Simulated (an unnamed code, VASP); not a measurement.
## Two plane-wave programs on ScIn3As

```
CELL_PARAMETERS angstrom
3.85257 0.00000 0.00000
0.00000 3.85257 0.00000
0.00000 0.00000 17.35798
ATOMIC_POSITIONS crystal
Sc 0.00000 0.50000 0.92462
Sc 0.50000 0.00000 0.07538
In 0.50000 0.00000 0.33276
In 0.50000 0.00000 0.55197
In 0.00000 0.50000 0.24322
In 0.50000 0.00000 0.75678
In 0.00000 0.50000 0.66724
In 0.00000 0.50000 0.44803
As 0.50000 0.00000 0.91848
As 0.00000 0.50000 0.08152
```

Alike in both runs: functional PBE; k mesh 4 × 4 × 1; occupations gaussian, width 0.2 eV; no spin polarisation.

The unnamed code relaxed the structure, and its values are those at the end. VASP's run is a single point on that final structure, the one shown.

```csv
,VASP,unnamed code
version,VASP 6.6.1,unnamed code
potentials or method,"VASP PAW PBE potentials, release 64 (Sc_sv, In_d, As)","scalar-relativistic, plane waves, PAW"
plane-wave cutoff (eV),520,420
valence electrons in the cell,110,130
```

|  | VASP | unnamed code | unnamed code less VASP |
| --- | --- | --- | --- |
| gap on the k mesh at the Fermi level (eV) | none | none | - |
| pressure (GPa) | 0.0 | -0.2 | -0.14 |
| rms of the force components (eV/Å) | 0.027 | 0.024 | -0.0031 |

A gap of «none» marks a metal or a gap that the smearing closes. VASP's potentials hold 110 valence electrons a cell and the unnamed code's 130, so a difference there can come from the potentials and not from the codes.

The k mesh is coarse, so the values compare programs but aren't converged.

Time and hardware:

|  | unnamed code | VASP |
| --- | --- | --- |
| wall time | 89 s | not given |
| run on | 1 thread | 1 core |
| processor | Intel Xeon at 2.5 GHz (Skylake/Cascade Lake) | virtual AMD Turin |
| launch command | `dft run input.yaml --threads 1 --pin off --max-ram 2560MiB --backend cpu --events-out ev --progress --plain --runs-dir out` | `mpirun -np 1 vasp_std > vasp.out` |

Each time is that of a single run on a shared host, so it is rough. The unnamed code's time covers its whole relaxation, of 6 steps. The unnamed code was a development build.
